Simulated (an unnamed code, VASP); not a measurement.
**PtS2 in VASP and in the unnamed code**

```
S Pt
1.0
     3.54153    0.00000    0.00000
    -1.77076    3.06705    0.00000
     0.00000    0.00000   22.46706
S Pt
4 2
Direct
  0.66667 0.33333 0.20029
  0.33333 0.66667 0.31083
  0.33333 0.00000 0.47285
  0.00000 0.33333 0.58339
  0.00000 0.00000 0.25556
  0.66667 0.66667 0.52812
```

Alike in both runs: task single point; functional PBE; dispersion D3(BJ); k mesh 9 × 9 × 1; occupations gaussian, width 0.05 eV; no spin polarisation.

|  | VASP | unnamed code |
| --- | --- | --- |
| version | VASP 6.6.1 | unnamed code |
| potentials or method | VASP PAW PBE potentials, release 64 (S, Pt) | scalar-relativistic, plane waves, PAW |
| plane-wave cutoff (eV) | 520 | 420 |
| valence electrons in the cell | 44 | 60 |

```csv
,VASP,unnamed code,unnamed code less VASP
gap on the k mesh at the Fermi level (eV),1.52,1.51,-0.006
least direct gap on the mesh (eV),1.61,1.60,-0.006
rms of the force components (eV/Å),0.025,0.026,+0.0009
```

VASP's potentials hold 44 valence electrons a cell and the unnamed code's 60, so a difference there can come from the potentials and not from the codes.

Spin-orbit coupling is off throughout.

Run times:

- unnamed code: 52 s of wall time on 1 thread of an Arm Neoverse V1, started by `dft run input.yaml --threads 1 --pin off --max-ram 3072MiB --backend cpu --events-out ev --progress --plain --runs-dir out`.

Each run was timed once on a shared host, so it is rough. A time includes anything else that the run computed. The unnamed code was a development build.
